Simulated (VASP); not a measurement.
# Ge (Fd-3m) in VASP: single point with PBE

Aim: the single point of Ge with PBE.

Program: VASP 6.6.1. These are calculated values, not measurements. Logs are shortened: lines on timing, memory, paths and dates and some standing lists are left out, and cuts for length are marked.

**1. The cell of the first run**

The structure is cubic, space group Fd-3m (No. 227). Conventional cell: a = 5.761 Å, b = 5.761 Å, c = 5.761 Å, α = 90.00°, β = 90.00°, γ = 90.00°. Within 3.3 Å of Ge (site symmetry -43m) lie 4 Ge at 2.49 Å.

**2. Single point, PBE**

Input file INCAR:

```
ALGO = Normal
EDIFF = 1E-6
ENCUT = 520
GGA = PE
ISIF = 2
ISMEAR = 0
LASPH = True
LCHARG = False
LREAL = False
LWAVE = False
NBANDS = 66
NELM = 100
PREC = Accurate
SIGMA = 0.15
```

Input file KPOINTS:

```
k-points
0
Gamma
  10 10 10
```

Input file POSCAR:

```
Ge
1.0
    5.7610695419      0.0000000000      0.0000000000
    0.0000000000     -5.7610695419      0.0000000000
    0.0000000000      0.0000000000     -5.7610695419
Ge
8
Direct
    0.5000000000      0.0000000000      0.0000000000
    0.0000000000      0.5000000000      0.0000000000
    0.0000000000      0.0000000000      0.5000000000
    0.5000000000      0.5000000000      0.5000000000
    0.7500000000      0.7500000000      0.7500000000
    0.2500000000      0.2500000000      0.7500000000
    0.2500000000      0.7500000000      0.2500000000
    0.7500000000      0.2500000000      0.2500000000
```

Potentials or basis: VASP PAW PBE potentials, release 64 (Ge_d).

Launch:

```console
$ cat potpaw_PBE.64/Ge_d/POTCAR > POTCAR
$ mpirun -np 1 vasp_std > vasp.out
```

OUTCAR:

```text
EDIFF = 1E-6
   ENCUT = 520
   GGA = PE
   ISIF = 2
   ISMEAR = 0
   LASPH = True
   LREAL = False
   NELM = 100
   PREC = Accurate

 ion  position               nearest neighbor table
   1  0.500  0.000  0.000-   5 2.49   6 2.49   7 2.49   8 2.49
   2  0.000  0.500  0.000-   5 2.49   6 2.49   7 2.49   8 2.49
   3  0.000  0.000  0.500-   5 2.49   6 2.49   7 2.49   8 2.49
   4  0.500  0.500  0.500-   5 2.49   6 2.49   7 2.49   8 2.49
   5  0.750  0.750  0.750-   1 2.49   2 2.49   3 2.49   4 2.49
   6  0.250  0.250  0.750-   1 2.49   2 2.49   3 2.49   4 2.49
   7  0.250  0.750  0.250-   1 2.49   2 2.49   3 2.49   4 2.49
   8  0.750  0.250  0.250-   1 2.49   2 2.49   3 2.49   4 2.49

  LATTYP: Found a simple cubic cell.
 ALAT       =     5.7610695419

  Lattice vectors:

 A1 = (   5.7610695419,   0.0000000000,   0.0000000000)
 A2 = (   0.0000000000,  -5.7610695419,   0.0000000000)
 A3 = (   0.0000000000,   0.0000000000,  -5.7610695419)

Analysis of symmetry for initial positions (statically):
=====================================================================
 Subroutine PRICEL returns following result:

  LATTYP: Found a face centered cubic cell.
 ALAT       =     5.7610695419

  Lattice vectors:

 A1 = (   2.8805347709,   2.8805347709,   0.0000000000)
 A2 = (   2.8805347709,   0.0000000000,  -2.8805347709)
 A3 = (   0.0000000000,   2.8805347709,  -2.8805347709)

   4 primitive cells build up your supercell.

 Routine SETGRP: Setting up the symmetry group for a
 simple cubic supercell.

 Subroutine GETGRP returns: Found 48 space group operations
 (whereof 24 operations were pure point group operations)
 out of a pool of 48 trial point group operations.

The static configuration has the point symmetry T_d .
 The point group associated with its full space group is O_h .

Analysis of symmetry for dynamics (positions and initial velocities):
=====================================================================
 Subroutine PRICEL returns following result:

  LATTYP: Found a face centered cubic cell.
 ALAT       =     5.7610695419

  Lattice vectors:

 A1 = (   2.8805347709,   2.8805347709,   0.0000000000)
 A2 = (   2.8805347709,   0.0000000000,  -2.8805347709)
 A3 = (   0.0000000000,   2.8805347709,  -2.8805347709)

   4 primitive cells build up your supercell.

 Routine SETGRP: Setting up the symmetry group for a
 simple cubic supercell.

 Subroutine GETGRP returns: Found 48 space group operations
 (whereof 24 operations were pure point group operations)
 out of a pool of 48 trial point group operations.

The dynamic configuration has the point symmetry T_d .
 The point group associated with its full space group is O_h .

 Subroutine INISYM returns: Found 48 space group operations
 (whereof 24 operations are pure point group operations),
 and found     4 'primitive' translations

----------------------------------------------------------------------------------------

                                     Primitive cell

  volume of cell :      47.8024

  direct lattice vectors                    reciprocal lattice vectors
     2.880534771  2.880534771  0.000000000     0.173578880  0.173578880  0.173578880
     2.880534771  0.000000000 -2.880534771     0.173578880 -0.173578880 -0.173578880
     0.000000000  2.880534771 -2.880534771    -0.173578880  0.173578880 -0.173578880

  length of vectors
     4.073691340  4.073691340  4.073691340     0.300647440  0.300647440  0.300647440

  position of ions in fractional coordinates (direct lattice)
     0.500000000  0.500000000  0.500000000
     0.250000000  0.250000000  0.250000000

  ion indices of the primitive-cell ions
   primitive index   ion index
                 1           1
                 2           5

----------------------------------------------------------------------------------------

 KPOINTS: k-points

Automatic generation of k-mesh.
 Grid dimensions read from file:
 generate k-points for:   10   10   10

 Generating k-lattice:

  Cartesian coordinates                     Fractional coordinates (reciprocal lattice)
     0.017357888  0.000000000  0.000000000     0.100000000  0.000000000  0.000000000
     0.000000000 -0.017357888  0.000000000     0.000000000  0.100000000  0.000000000
     0.000000000  0.000000000 -0.017357888     0.000000000  0.000000000  0.100000000

  Length of vectors
     0.017357888  0.017357888  0.017357888

  Shift w.r.t. Gamma in fractional coordinates (k-lattice)
     0.000000000  0.000000000  0.000000000

 Subroutine IBZKPT returns following result:
 ===========================================

 Found     56 irreducible k-points:

 Following reciprocal coordinates:
            Coordinates               Weight
  0.000000  0.000000  0.000000      1.000000
  0.100000  0.000000  0.000000      6.000000
  0.200000  0.000000  0.000000      6.000000
  0.300000  0.000000  0.000000      6.000000
  0.400000  0.000000  0.000000      6.000000
  0.500000  0.000000  0.000000      3.000000
[... 16 lines left out ...]
  0.200000  0.100000  0.100000     24.000000
  0.300000  0.100000  0.100000     24.000000
 [... further k-points ...]
   k-points           NKPTS =     56   k-points in BZ     NKDIM =     56   number of bands    NBANDS=     66
   number of dos      NEDOS =    301   number of ions     NIONS =      8
   total plane-waves  NPLWV = 110592
   dimension x,y,z NGX =    48 NGY =   48 NGZ =   48
   dimension x,y,z NGXF=    96 NGYF=   96 NGZF=   96
   ions per type =               8
   NGX,Y,Z   is equivalent  to a cutoff of  13.85, 13.85, 13.85 a.u.
   NGXF,Y,Z  is equivalent  to a cutoff of  27.70, 27.70, 27.70 a.u.
 SYSTEM =  unknown system
   PREC   = accura    normal or accurate (medium, high low for compatibility)
   ISTART =      0    job   : 0-new  1-cont  2-samecut
   ICHARG =      2    charge: 1-file 2-atom 10-const
   ISPIN  =      1    spin polarized calculation?
   LNONCOLLINEAR =      F non collinear calculations
   LSORBIT =      F    spin-orbit coupling
   LASPH  =      T    aspherical Exc in radial PAW
   ENCUT  =  520.0 eV  38.22 Ry    6.18 a.u.  10.71 10.71 10.71*2*pi/ulx,y,z
   NELM   =    100;   NELMIN=  2; NELMDL= -5     # of ELM steps
   EDIFF  = 0.1E-05   stopping-criterion for ELM
   LREAL  =      F    real-space projection
   EDIFFG = 0.1E-04   stopping-criterion for IOM
   NSW    =      0    number of steps for IOM
   IBRION =     -1    ionic relax: 0-MD 1-quasi-New 2-CG
   NFREE  =      0    steps in history (QN), initial steepest desc. (CG)
   ISIF   =      2    stress and relaxation
   ISYM   =      2    0-nonsym 1-usesym 2-fastsym
   POTIM  = 0.5000    time-step for ionic-motion
   TEBEG  =    0.0;   TEEND  =   0.0 temperature during run
   PSTRESS=    0.0 pullay stress
   NELECT =     112.0000    total number of electrons
   NUPDOWN=      -1.0000    fix difference up-down
   EMIN   =  10.00;   EMAX   =-10.00  energy-range for DOS
   EFERMI =   0.00;   METHOD = LEGACY
   ISMEAR =     0;   SIGMA  =   0.15  broadening in eV -4-tet -1-fermi 0-gaus
   EFERMI_NEDOS =   21; number of points for ismear=-14 and -15
   IALGO  =     38    algorithm
   IMIX   =      4    mixing-type and parameters
     AMIX     =   0.40;   BMIX     =  1.00
     AMIX_MAG =   1.60;   BMIX_MAG =  1.00
  volume/ion in A,a.u.               =      23.90       161.29
  Fermi-wavevector in a.u.,A,eV,Ry     =   1.369760  2.588471 25.527818  1.876242
  Thomas-Fermi vector in A             =   2.495606
   LORBIT       =      0    0 simple, 1 ext, 2 COOP (PROOUT), +10 PAW based schemes
   GGA     = PE    functional components
   LHFCALC =     F    Hartree Fock is set to
   AEXX    =    0.0000 exact exchange contribution
   IVDW    =     0    specifies the selected vdW correction
   LEPSILON=     F    determine dielectric tensor
   LRPA    =     F    only Hartree local field effects (RPA)
 non-spin polarized calculation
 Gauss-broadening in eV      SIGMA  =   0.15
  energy-cutoff  :      520.00
  volume of cell :      191.21
 maximum number of plane-waves:      5216
 NGX is ok and might be reduce to    48

 number of electron     112.0000014 magnetization

 Free energy of the ion-electron system (eV)
  ---------------------------------------------------
  ext. energy  EPLUGINS =         0.00000000
  ---------------------------------------------------
  free energy    TOTEN  =       -36.15061920 eV

  energy without entropy =      -36.14837912  energy(sigma->0) =      -36.14949916

 E-fermi :   4.5000     XC(G=0):  -9.6704

 val. band max:        4.4772635668   @ k =   0.0000   0.0000   0.0000
 cond. band min:       4.5022161215   @ k =   0.5000   0.5000   0.5000
 fundamental gap:      0.0249525547
 Fermi energy:         4.5000127846

 k-point     1 :       0.0000    0.0000    0.0000
  band No.  band energies     occupation
      1     -20.2987      2.00000
      2     -20.2987      2.00000
      3     -20.2987      2.00000
      4     -20.2987      2.00000
      5     -20.2987      2.00000
      6     -20.2987      2.00000
[... 58 lines left out ...]
     65       7.0069      0.00000
     66       7.0069      0.00000

 k-point     2 :       0.1000    0.0000    0.0000
  band No.  band energies     occupation
      1     -20.3001      2.00000
      2     -20.3001      2.00000
      3     -20.3001      2.00000
      4     -20.3001      2.00000
      5     -20.2981      2.00000
      6     -20.2981      2.00000
[... 58 lines left out ...]
     65       7.2328      0.00000
     66       7.2328      0.00000

 k-point     3 :       0.2000    0.0000    0.0000
  band No.  band energies     occupation
      1     -20.3033      2.00000
      2     -20.3033      2.00000
      3     -20.3033      2.00000
      4     -20.3033      2.00000
      5     -20.2962      2.00000
      6     -20.2962      2.00000
[... 1438 lines left out ...]
     65       7.7925      0.00000
     66       8.1050      0.00000

 k-point    24 :       0.3000    0.1000    0.1000
  band No.  band energies     occupation
      1     -20.3097      2.00000
      2     -20.3097      2.00000
      3     -20.3025      2.00000
      4     -20.3025      2.00000
      5     -20.2982      2.00000
      6     -20.2934      2.00000
[... 58 lines left out ...]
     65       8.4399      0.00000
     66       8.7654      0.00000

 [... further k-points ...]

------------------------ aborting loop because EDIFF is reached ----------------------------------------

  FORCE on cell =-STRESS in cart. coord.  units (eV):
  Direction    XX          YY          ZZ          XY          YZ          ZX
  --------------------------------------------------------------------------------------
  -------------------------------------------------------------------------------------
  Total       -0.0196884     -0.0196884     -0.0196884      0.0000000      0.0000000      0.0000000
  in kB       -0.1649723     -0.1649723     -0.1649723      0.0000000      0.0000000      0.0000000
  external PRESSURE =      -0.1649723 kB  Pullay stress =       0.0000000 kB

 VOLUME and BASIS-vectors are now :
 -----------------------------------------------------------------------------
  energy-cutoff  :      520.00
  volume of cell :      191.21
      direct lattice vectors                 reciprocal lattice vectors
     5.761069542  0.000000000  0.000000000     0.173578880  0.000000000  0.000000000
     0.000000000 -5.761069542  0.000000000     0.000000000 -0.173578880  0.000000000
     0.000000000  0.000000000 -5.761069542     0.000000000  0.000000000 -0.173578880

 POSITION                                       TOTAL-FORCE (eV/Angst)
 -----------------------------------------------------------------------------------
      2.88053      0.00000      0.00000         0.000000     -0.000000      0.000000
      0.00000     -2.88053      0.00000         0.000000     -0.000000     -0.000000
      0.00000      0.00000     -2.88053         0.000000     -0.000000      0.000000
      2.88053     -2.88053     -2.88053         0.000000     -0.000000      0.000000
      4.32080     -4.32080     -4.32080         0.000000      0.000000      0.000000
      1.44027     -1.44027     -4.32080        -0.000000      0.000000     -0.000000
      1.44027     -4.32080     -1.44027        -0.000000      0.000000      0.000000
      4.32080     -1.44027     -1.44027        -0.000000      0.000000     -0.000000
 -----------------------------------------------------------------------------------
    total drift:                                0.000000     -0.000000     -0.000000

  FREE ENERGIE OF THE ION-ELECTRON SYSTEM (eV)
  ---------------------------------------------------
  free  energy   TOTEN  =       -36.1506192010 eV

  energy  without entropy=      -36.1483791197  energy(sigma->0) =      -36.14949916
```

It took 7.2 min on 1 thread of Intel Xeon 6975P-C (Granite Rapids), shared host; peak memory 0.61 GiB.

Results:

- Free energy: -36.1506 eV
- Pressure: 0.0 GPa
- Band gap on the k mesh: zero (filled and empty bands touch)

Caveat: semilocal functionals underestimate gaps, and a narrow one can read as zero.

The gap in the log of VASP goes by the Fermi energy; the results here count the filled bands.